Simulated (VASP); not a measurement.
Set up this calculation in VASP 6.6.1, as the native input.

| Quantity | Value |
| --- | --- |
| Task | single point |
| Functional | PBE |
| Potentials or basis | VASP PAW PBE potentials, release 64 (Ti_sv, Ag) |
| Cutoff | 400 eV |
| k mesh | 15 × 15 × 1 |
| Occupations | methfessel-paxton, width 0.1 eV |
| Spin | no spin polarisation |
| Dipole correction | yes |
| Further INCAR settings | ALGO = Normal; EDIFF = 1e-06; NBANDS = 56; NELMDL = -8 |

The structure of TiAg (an interface model) lies in POSCAR:

```
TiAg
1.0
    2.9363250569      0.0000000000      0.0000000000
   -1.4681625285      2.5429320930      0.0000000000
    0.0000000000      0.0000000000     28.5332171748
Ti Ag
4 4
Direct
    0.3333333333      0.6666666667      0.2102812299
    0.6666666667      0.3333333333      0.2858077782
    0.3333333333      0.6666666667      0.3711272138
    0.6666666667      0.3333333333      0.4491038880
    0.0000000000      1.0000000000      0.5319509990
    0.6666666667      0.3333333333      0.6173852274
    0.3333333333      0.6666666667      0.7014724642
    0.0000000000      1.0000000000      0.7852528855
```

One way to write it, as run:

INCAR

```
SYSTEM = TiAg
PREC = Accurate ; ENCUT = 400
EDIFF = 1E-6 ; ISMEAR = 1
SIGMA = 0.1 ; LREAL = .FALSE.
LASPH = .TRUE. ; NELM = 120
ALGO = Normal ; ISIF = 2
LWAVE = .FALSE. ; LCHARG = .TRUE.
LDIPOL = .TRUE. ; IDIPOL = 3
DIPOL = 0.5 0.5 0.494 ; GGA = PE
LELF = .TRUE. ; LVHAR = .TRUE.
LVACPOTAV = .TRUE. ; NBANDS = 56
GGA_COMPAT = .FALSE. ; NELMDL = -8
```

KPOINTS

```
regular mesh
0
G
  15 15 1
  0 0 0
```

Potentials or basis: VASP PAW PBE potentials, release 64 (Ti_sv, Ag).

The run is started by

```sh
$ cat potpaw_PBE.64/Ti_sv/POTCAR potpaw_PBE.64/Ag/POTCAR > POTCAR
$ mpirun -np 1 vasp_std > vasp.out
```

Results of the run:

```yaml
Largest_force: 0.008 eV/Å
Band_gap_on_the_k_mesh: zero (bands 46 and 47 overlap by 0.86 eV)
```

Run time: 19 min on 1 thread of Intel Xeon 8259CL (shared host), peak memory 0.36 GiB.
